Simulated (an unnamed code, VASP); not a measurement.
## Two plane-wave programs on HPt6

File INCAR:

```
PREC = Accurate
ENCUT = 520
EDIFF = 1E-6
ISMEAR = 0
SIGMA = 0.1
LREAL = F
LASPH = T
NELM = 60
ALGO = Normal
ISIF = 2
LWAVE = F
LCHARG = T
LDIPOL = T
IDIPOL = 3
DIPOL = 0.5 0.5 0.296
GGA = PE
LELF = T
LVHAR = T
LVACPOTAV = T
NBANDS = 74
```

KPOINTS

```
Automatic mesh
0
Gamma
  6 6 1
```

POSCAR

```
HPt6
1.0
    5.6143281343      0.0000000000      0.0000000000
   -2.8071640672      4.8621507895      0.0000000000
    0.0000000000      0.0000000000     22.6192653717
Pt H
12 2
Direct
    0.3333333333      0.1666666667      0.1768404028
    0.3333333333      0.6666666667      0.1768404028
    0.8333333333      0.1666666667      0.1768404028
    0.8333333333      0.6666666667      0.1768404028
    0.1666666667      0.3333333333      0.2789526245
    0.1666666667      0.8333333333      0.2789526245
    0.6666666667      0.3333333333      0.2789526245
    0.6666666667      0.8333333333      0.2789526245
    0.0000000000      0.0000000000      0.3810585901
    0.0000000000      0.5000000000      0.3810585901
    0.5000000000      0.0000000000      0.3810585901
    0.5000000000      0.5000000000      0.3810585901
    0.2165785766      0.4331571533      0.4009531354
    0.2834214234      0.5668428467      0.4009531354
```

Input for the unnamed code:

```yaml
crystal:
  lattice:
    - [5.6143281343, 0.0, 0.0]
    - [-2.8071640672, 4.8621507895, 0.0]
    - [0.0, 0.0, 22.6192653717]
  atoms:
    - { symbol: Pt, position: [0.3333333333, 0.1666666667, 0.1768404028] }
    - { symbol: Pt, position: [0.3333333333, 0.6666666667, 0.1768404028] }
    - { symbol: Pt, position: [0.8333333333, 0.1666666667, 0.1768404028] }
    - { symbol: Pt, position: [0.8333333333, 0.6666666667, 0.1768404028] }
    - { symbol: Pt, position: [0.1666666667, 0.3333333333, 0.2789526245] }
    - { symbol: Pt, position: [0.1666666667, 0.8333333333, 0.2789526245] }
    - { symbol: Pt, position: [0.6666666667, 0.3333333333, 0.2789526245] }
    - { symbol: Pt, position: [0.6666666667, 0.8333333333, 0.2789526245] }
    - { symbol: Pt, position: [0.0, 0.0, 0.3810585901] }
    - { symbol: Pt, position: [0.0, 0.5, 0.3810585901] }
    - { symbol: Pt, position: [0.5, 0.0, 0.3810585901] }
    - { symbol: Pt, position: [0.5, 0.5, 0.3810585901] }
    - { symbol: H, position: [0.2165785766, 0.4331571533, 0.4009531354] }
    - { symbol: H, position: [0.2834214234, 0.5668428467, 0.4009531354] }
basis:
  ecutwfc: 420
kpoints:
  mp_grid: { grid: [6, 6, 1] }
hamiltonian:
  xc: pbe
  pseudopotentials: { kind: paw, paw: { folder: soft_1 } }
scf:
  occupations: { method: gaussian, width: 0.1 }
output:
  forces: true
  eigenvalues: true
efield:
  axis: 3
  dipole_correction: true
  ramp_width: 0.04
```

Alike in both runs: task single point; functional PBE; k mesh 6 × 6 × 1; occupations gaussian, width 0.1 eV; no spin polarisation.

```csv
,VASP,unnamed code
version,VASP 6.6.1,unnamed code
potentials or method,"VASP PAW PBE potentials, release 64 (Pt, H)","scalar-relativistic, plane waves, PAW"
plane-wave cutoff (eV),520,420
valence electrons in the cell,122,218
```

```tsv
	VASP	unnamed code	unnamed code less VASP
gap on the k mesh at the Fermi level (eV)	none	none	-
rms of the force components (eV/Å)	3.318	3.256	-0.0626
work function, face that differs most (eV)	5.58	5.58	+0.001
```

Atom by atom the forces differ by 0.067 eV/Å (rms over components). A gap of «none» marks a metal or a gap that the smearing closes. VASP's potentials hold 122 valence electrons a cell and the unnamed code's 218, so a difference there can come from the potentials and not from the codes.

Neither program's run includes spin-orbit coupling.

How long it took:

- unnamed code: 64 s of wall time on 4 threads of an Arm Neoverse N1, started by `dft run input.yaml --threads 4 --pin off --max-ram 12288MiB --backend cpu --events-out ev --progress --plain --runs-dir out`.

Each time is that of a single run on a shared host, so it is rough. A run may also have computed things that aren't shown. The unnamed code was a development build. These times show the scale of the cost.
